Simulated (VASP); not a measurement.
A run of VASP 6.6.1 is set up as follows.

Contents of POSCAR:

```
Co
1.0
    2.4271453599      0.0000000000      0.0000000000
   -1.2135726799      2.1019695403      0.0000000000
    0.0000000000      0.0000000000      3.9126468420
Co
2
Direct
    0.3333333333      0.6666666667      0.2500000000
    0.6666666667      0.3333333333      0.7500000000
```

Contents of INCAR.step1:

```
PREC = Accurate
ENCUT = 660
ISMEAR = -1
SIGMA = 0.6
LREAL = F
LASPH = T
NELM = 120
NBANDS = 16
GGA = PE
ALGO = Normal
EDIFF = 1E-5
LWAVE = T
LCHARG = F
GGA_COMPAT = F
```

File INCAR.step2:

```
PREC = Accurate
ENCUT = 660
EDIFF = 1E-6
ISMEAR = -1
SIGMA = 0.6
LREAL = F
LASPH = T
NELM = 120
ALGO = Normal
ISIF = 2
LWAVE = F
LCHARG = F
METAGGA = R2SCAN
LMIXTAU = T
NBANDS = 16
ISTART = 1
GGA_COMPAT = F
```

KPOINTS

```
regular mesh
0
Gamma
  15 15 8
```

Potentials or basis: VASP PAW PBE potentials, release 64 (Co).

The run is started by

```sh
$ cat potpaw_PBE.64/Co/POTCAR > POTCAR
$ cp INCAR.step1 INCAR
$ mpirun -np 1 vasp_std > vasp.out
$ cp INCAR.step2 INCAR
$ mpirun -np 1 vasp_std > vasp.out
```

Q: What does it give for the pressure?

A: 15.8 GPa.

Q: Predict the band gap on the k mesh.

A: Zero (bands 9 and 10 overlap by 1.71 eV).

Stress tensor (GPa, compression positive):
```
15.14  0.00  0.00
 0.00 15.14  0.00
 0.00  0.00 17.16
```

Caveat: the cell stands under pressure; so wide a smearing shifts energies and pressures; the PAW data sets were made with another functional, which shifts forces and pressure a little; the run has no spin polarisation. Spin polarisation is off, so any magnetic state and its effect on volume and gap are missing.

The r2SCAN single point behind this (2 atoms in its input) took 2.1 min of wall time on one MPI rank of Intel Xeon 8481C. The host was shared with other jobs.
